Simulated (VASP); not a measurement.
RbCl, 2 atoms in the cell. The structure is cubic, space group Fm-3m (No. 225). Conventional cell: a = 6.548 Å, b = 6.548 Å, c = 6.548 Å, α = 90.00°, β = 90.00°, γ = 90.00°. Rb (site symmetry m-3m) has 6 Cl at 3.27 Å within 4.3 Å. Cl (site symmetry m-3m) has 6 Rb at 3.27 Å within 4.3 Å. 

- Program: VASP 6.6.1
- Task: single point
- Functional: LDA
- Potentials or basis: VASP PAW LDA potentials, release 64 (Rb_sv, Cl)
- Cutoff: 500 eV
- k mesh: 7 × 7 × 7
- Occupations: gaussian, width 0.01 eV
- Spin: no spin polarisation
- Dipole correction: no
- Further INCAR settings: ALGO = Normal; EDIFF = 1e-06; NBANDS = 15

Potentials or basis: VASP PAW LDA potentials, release 64 (Rb_sv, Cl).

Launch:

```sh
$ cat potpaw_LDA.64/Rb_sv/POTCAR potpaw_LDA.64/Cl/POTCAR > POTCAR
$ mpirun -np 1 vasp_std > vasp.out
```

Hardware: 1 thread of AMD EPYC 7R43 64-Core Processor (Zen 3), on a shared host.

How long does it take, and how much memory?

It took 19 s on 1 thread of AMD EPYC 7R43 64-Core Processor (Zen 3) (shared host), peak memory 0.14 GiB. Counts: scf iterations 12, k points 20.
